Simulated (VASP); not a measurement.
Set up this calculation in VASP 6.6.1, as the native input.

- Task: single point
- Functional: PBE
- Potentials or basis: VASP PAW PBE potentials, release 64 (Be, Zn, Se)
- Cutoff: 600 eV
- k mesh: 5 × 5 × 3
- Occupations: gaussian, width 0.2 eV
- Spin: no spin polarisation
- Dipole correction: no
- Further INCAR settings: ALGO = Normal; EDIFF = 1e-06; NBANDS = 20

The structure of Be3ZnSe lies in POSCAR:

```
Be3ZnSe
1.0
    3.8157241992      0.0000000000      0.0000000000
   -1.9078620996      3.3045140904      0.0000000000
    0.0000000000      0.0000000000      5.7188050468
Be Zn Se
3 1 1
Direct
    0.3333333333      0.6666666667      0.6023131181
    0.6666666667      0.3333333333      0.5397537860
    0.6666666667      0.3333333333      0.1220578234
    0.0000000000      0.0000000000      0.4862463962
    0.3333333333      0.6666666667     -0.0003711236
```

The input as run:

INCAR

```
SYSTEM = Be3ZnSe
ALGO = Normal
EDIFF = 1E-6
ENCUT = 600
GGA = PE
GGA_COMPAT = .FALSE.
ISIF = 2
ISMEAR = 0
LASPH = .TRUE.
LCHARG = .TRUE.
LELF = .TRUE.
LREAL = .FALSE.
LVHAR = .TRUE.
LWAVE = .FALSE.
NBANDS = 20
NELM = 120
PREC = Accurate
SIGMA = 0.2
```

KPOINTS

```
k-points
0
G
  5 5 3
  0 0 0
```

Potentials or basis: VASP PAW PBE potentials, release 64 (Be, Zn, Se).

The run is started by

```bash
$ cat potpaw_PBE.64/Be/POTCAR potpaw_PBE.64/Zn/POTCAR potpaw_PBE.64/Se/POTCAR > POTCAR
$ mpirun -np 1 vasp_std > vasp.out
```

Results of the run:

```json
{
  "Pressure": "0.5 GPa",
  "Largest force": "0.036 eV/Å",
  "Band gap on the k mesh": "zero (bands 12 and 13 overlap by 2.83 eV)"
}
```

Caveat: the k points lie up to 0.38 Å⁻¹ apart, too coarse for converged energies and pressures of a metal.

Run time: 21 s on 1 thread of Intel(R) Xeon(R) Processor (Emerald Rapids), with other jobs on the host, peak memory 0.21 GiB.
